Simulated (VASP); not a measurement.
# SiO2 in VASP: notebook, part 2 of 2

VASP 6.6.1.

## Step 3: Single point, PBE+D3(BJ) (biaxial strain +0.070, then relaxed in part)

INCAR reads:

```
SYSTEM = SiO2
PREC = Accurate ; ENCUT = 520
EDIFF = 1E-6 ; ISMEAR = 0
SIGMA = 0.02 ; LREAL = .False.
LASPH = .True. ; NELM = 120
ALGO = Normal ; ISIF = 2
LWAVE = .False. ; LCHARG = .False.
LDIPOL = .True. ; IDIPOL = 3
DIPOL = 0.5 0.5 0.500 ; GGA = PE
IVDW = 12 ; NBANDS = 15
GGA_COMPAT = .False. ; NELMDL = -8
```

KPOINTS reads:

```
Automatic mesh
0
Gamma
  12 12 1
  0 0 0
```

POSCAR reads:

```
SiO2
1.0
    2.7980347158      0.0000000000      0.0000000000
   -1.3990173579      2.4231691446      0.0000000000
    0.0000000000      0.0000000000     32.0000000000
Si O
1 2
Direct
    0.0000000000      0.0000000000      0.5000000000
    0.3333333333      0.6666666667      0.5342304900
    0.3333333333      0.6666666667      0.4657695100
```

Potentials or basis: VASP PAW PBE potentials, release 64 (Si, O).

The run is started by

```sh
> cat potpaw_PBE.64/Si/POTCAR potpaw_PBE.64/O/POTCAR > POTCAR
> mpirun -np 1 vasp_std > vasp.out
```

OUTCAR:

```text
SYSTEM = SiO2
   PREC = Accurate
   ENCUT = 520
   EDIFF = 1E-6
   ISMEAR = 0
   LREAL = .False.
   LASPH = .True.
   NELM = 120
   ISIF = 2
   GGA = PE
   IVDW = 12
   NELMDL = -8
 IVDW          = 12

 ion  position               nearest neighbor table
   1  0.000  0.000  0.500-   2 1.95   3 1.95   2 1.95   3 1.95   2 1.95   3 1.95
   2  0.333  0.667  0.534-   1 1.95   1 1.95   1 1.95
   3  0.333  0.667  0.466-   1 1.95   1 1.95   1 1.95

  LATTYP: Found a hexagonal cell.
 ALAT       =     2.7980347158
 C/A-ratio  =    11.4365986309

  Lattice vectors:

 A1 = (   2.7980347158,   0.0000000000,   0.0000000000)
 A2 = (  -1.3990173579,   2.4231691446,   0.0000000000)
 A3 = (   0.0000000000,   0.0000000000,  32.0000000000)

Analysis of symmetry for initial positions (statically):
=====================================================================
 Subroutine PRICEL returns:
 Original cell was already a primitive cell.

 Routine SETGRP: Setting up the symmetry group for a
 hexagonal supercell.

 Subroutine GETGRP returns: Found 12 space group operations
 (whereof 12 operations were pure point group operations)
 out of a pool of 24 trial point group operations.

The static configuration has the point symmetry D_3h.

Analysis of symmetry for dynamics (positions and initial velocities):
=====================================================================
 Subroutine PRICEL returns:
 Original cell was already a primitive cell.

 Routine SETGRP: Setting up the symmetry group for a
 hexagonal supercell.

 Subroutine GETGRP returns: Found 12 space group operations
 (whereof 12 operations were pure point group operations)
 out of a pool of 24 trial point group operations.

The dynamic configuration has the point symmetry D_3h.

 Subroutine INISYM returns: Found 12 space group operations
 (whereof 12 operations are pure point group operations),
 and found     1 'primitive' translations

----------------------------------------------------------------------------------------

                                     Primitive cell

[... 130 lines left out ...]

 Free energy of the ion-electron system (eV)
  ---------------------------------------------------
  ext. energy  EPLUGINS =         0.00000000
  ---------------------------------------------------
  free energy    TOTEN  =       -20.07370116 eV

  energy without entropy =      -20.07370116  energy(sigma->0) =      -20.07370116

 E-fermi :  -6.4319     XC(G=0):  -1.8650

 val. band max:       -6.5991992537   @ k =   0.3333   0.3333   0.0000
 cond. band min:      -4.9229045426   @ k =   0.0000   0.0000   0.0000
 fundamental gap:      1.6762947111
 Fermi energy:        -6.4319264445

 k-point     1 :       0.0000    0.0000    0.0000
  band No.  band energies     occupation
      1     -27.1803      2.00000
      2     -24.3805      2.00000
      3     -12.7427      2.00000
      4      -9.0619      2.00000
      5      -9.0619      2.00000
      6      -7.6603      2.00000
      7      -7.6603      2.00000
      8      -7.4372      2.00000
      9      -4.9229      0.00000
     10       0.0160      0.00000
     11       1.5384      0.00000
     12       1.7432      0.00000
     13       1.8774      0.00000
     14       2.1731      0.00000
[... 311 lines left out ...]
      2     -23.1048      2.00000
      3     -14.4095      2.00000
      4     -13.5576      2.00000
      5     -11.1661      2.00000
      6     -10.5573      2.00000
      7     -10.2557      2.00000
      8      -6.5992      2.00000
      9      -1.4465      0.00000
     10      -0.7370      0.00000
     11       4.3257      0.00000
     12       4.5720      0.00000
     13       6.7900      0.00000
     14       7.8017      0.00000
     15       8.4953      0.00000

------------------------ aborting loop because EDIFF is reached ----------------------------------------

 vacuum level on the upper side and lower side of the slab       (xc-potential included)        -0.008        -0.008

 Edisp (eV)   -0.34867

 E8    (eV) :    -0.1276

  FORCE on cell =-STRESS in cart. coord.  units (eV):
  Direction    XX          YY          ZZ          XY          YZ          ZX
  --------------------------------------------------------------------------------------
  -------------------------------------------------------------------------------------
  Total      -6.81492    -6.81492     0.02987     0.00000     0.00000     0.00000
  in kB     -50.32511   -50.32511     0.22054     0.00000     0.00000     0.00000
  external pressure =      -33.48 kB  Pullay stress =        0.00 kB

 VOLUME and BASIS-vectors are now :
 -----------------------------------------------------------------------------
  energy-cutoff  :      520.00
  volume of cell :      216.96
      direct lattice vectors                 reciprocal lattice vectors
     2.798034716  0.000000000  0.000000000     0.357393707  0.206341353  0.000000000
    -1.399017358  2.423169145  0.000000000     0.000000000  0.412682706  0.000000000
     0.000000000  0.000000000 32.000000000     0.000000000  0.000000000  0.031250000

 POSITION                                       TOTAL-FORCE (eV/Angst)
 -----------------------------------------------------------------------------------
      0.00000      0.00000     16.00000        -0.000000     -0.000000      0.000000
     -0.00000      1.61545     17.09538        -0.000000      0.000000      0.038031
     -0.00000      1.61545     14.90462         0.000000     -0.000000     -0.038031
 -----------------------------------------------------------------------------------
    total drift:                                0.000000     -0.000000     -0.000000

  FREE ENERGIE OF THE ION-ELECTRON SYSTEM (eV)
  ---------------------------------------------------
  free  energy   TOTEN  =       -20.4223745137 eV

  energy  without entropy=      -20.4223745137  energy(sigma->0) =      -20.42237451

 vacuum level on the upper side and lower side of the slab         1.843         1.843
```

stdout:

```text
POSCAR found type information on POSCAR SiO
 POSCAR found :  2 types and       3 ions
 scaLAPACK will be used
 LDA part: xc-table for (Slater+PW92), standard interpolation
 POSCAR, INCAR and KPOINTS ok, starting setup
 FFT: planning ... GRIDC
 FFT: planning ... GRID_SOFT
 FFT: planning ... GRID
 WAVECAR not read
 entering main loop
```

Wall time 2.1 min (1 thread of Intel Xeon 8259CL, shared host); peak memory 0.38 GiB.

What came out:

| Item | Value |
| --- | --- |
| Free energy | -20.4224 eV |
| Largest force | 0.038 eV/Å |
| Band gap on the k mesh | 1.68 eV (least direct gap 2.51 eV) |
| Dispersion energy per atom | -0.116 eV |

Forces in eV/Å, atoms in the order of the input:
```
Si   0.000  0.000  0.000
O    0.000  0.000  0.038
O    0.000  0.000 -0.038
```

Caveat: the cell differs from its parent crystal (biaxial strain +0.070, then relaxed in part).

## Step 4: Single point, PBE+D3(BJ)

This run uses another cell than the first one.

INCAR reads:

```
PREC = Accurate
ENCUT = 520
EDIFF = 1E-6
ISMEAR = -1
SIGMA = 0.02
LREAL = False
LASPH = True
NELM = 120
ALGO = Normal
ISIF = 2
LWAVE = False
LCHARG = False
LDIPOL = True
IDIPOL = 3
DIPOL = 0.5 0.5 0.500
GGA = PE
IVDW = 12
NBANDS = 15
GGA_COMPAT = False
NELMDL = -8
```

KPOINTS reads:

```
Automatic mesh
0
Gamma
  12 12 1
```

POSCAR is that of step 3.

The run is started by

```sh
> cat potpaw_PBE.64/Si/POTCAR potpaw_PBE.64/O/POTCAR > POTCAR
> mpirun -np 1 vasp_std > vasp.out
```

Run time: 2.1 min. Hardware: 1 thread of Intel Xeon 8259CL, shared host; peak memory 0.38 GiB.

The run converged. Its results:

- Free energy: -20.4224 eV
- Largest force: 0.038 eV/Å
- Band gap on the k mesh: 1.68 eV (least direct gap 2.51 eV)
- Dispersion energy per atom: -0.116 eV

Forces in eV/Å, atoms in the order of the input:
```
Si   0.000  0.000  0.000
O    0.000  0.000  0.038
O    0.000  0.000 -0.038
```

Levels at points of the mesh, in eV from the valence-band top:
```
           k point  band 4  band 5  band 6  band 7  band 8  band 9  band 10  band 11  band 12  band 13
(0.00, 0.00, 0.00)   -2.46   -2.46   -1.06   -1.06   -0.84    1.68     6.62     8.14     8.34     8.48
(0.50, 0.00, 0.00)   -5.26   -4.26   -3.75   -1.92   -0.09    3.40     5.15     9.58    10.86    13.31
```

## Step 5: Summary

| cell | smearing | gap on the mesh (eV) | largest force (eV/Å) |
| --- | --- | --- | --- |
| a = 2.720, b = 2.720, c = 32.000 Å, angles 90.0, 90.0, 120.0°, 3 atoms | methfessel-paxton 0.02 eV | 2.35 | 0.04 |
| a = 2.798, b = 2.798, c = 32.000 Å, angles 90.0, 90.0, 120.0°, 3 atoms | gaussian 0.02 eV | 1.68 | 0.04 |
| a = 2.798, b = 2.798, c = 32.000 Å, angles 90.0, 90.0, 120.0°, 3 atoms | fermi-dirac 0.02 eV | 1.68 | 0.04 |

Alike in all rows: task single point; level PBE+D3(BJ); potentials or basis VASP PAW PBE potentials, release 64 (Si, O); no spin polarisation; k mesh 12 × 12 × 1; cutoff (eV) 520.

Absolute energies hang on the potentials; compare differences alone.
